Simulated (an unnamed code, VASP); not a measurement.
InSb in VASP and in the unnamed code

```
In Sb
1.0
     5.32105    0.00000    0.00000
     0.00000    5.67366    0.00000
     0.00000    0.00000    3.04244
In Sb
2 2
Cartesian
  0.0000 0.0000 0.0000
  2.6605 2.8368 0.0000
  2.6605 0.0000 2.5404
  0.0000 2.8368 0.5020
```

Change from the starting cell: volume scaled by 0.98.

Alike in both runs: task single point; functional PBE; k mesh 6 × 6 × 11; occupations fermi-dirac, width 0.08 eV; no spin polarisation.

|  | VASP | unnamed code |
| --- | --- | --- |
| version | VASP 6.6.1 | unnamed code |
| potentials or method | VASP PAW PBE potentials, release 64 (In_d, Sb), cutoff 520 eV | all-electron LAPW, scalar-relativistic |

|  | VASP | unnamed code | unnamed code less VASP |
| --- | --- | --- | --- |
| pressure (GPa) | 20.4 | 20.4 | 0.00 |
| traceless stress, the component that is largest in VASP (GPa) | 13.02 | 13.04 | +0.026 |
| rms of the force components (eV/Å) | 0.354 | 0.354 | +0.0001 |

Atom by atom the forces differ by 0.001 eV/Å (rms over components). The unnamed code ran all-electron here, and VASP with PAW potentials.

Neither program's run includes spin-orbit coupling.

How long it took:

|  | VASP | unnamed code |
| --- | --- | --- |
| wall time | not given | 89 s |
| run on | 1 core | 1 thread |
| processor | virtual AMD Turin | Intel Xeon Platinum 8488C (Sapphire Rapids) |
| launch command | `mpirun -np 1 vasp_std > vasp.out` | `dft run input.yaml --threads 1 --pin off --max-ram 4096MiB --backend cpu --events-out ev --progress --plain --runs-dir out` |

Each time is that of a single run on a host shared with other jobs, which can slow it. A time includes anything else that the run computed. The unnamed code was a development build. These times show the scale of the cost.
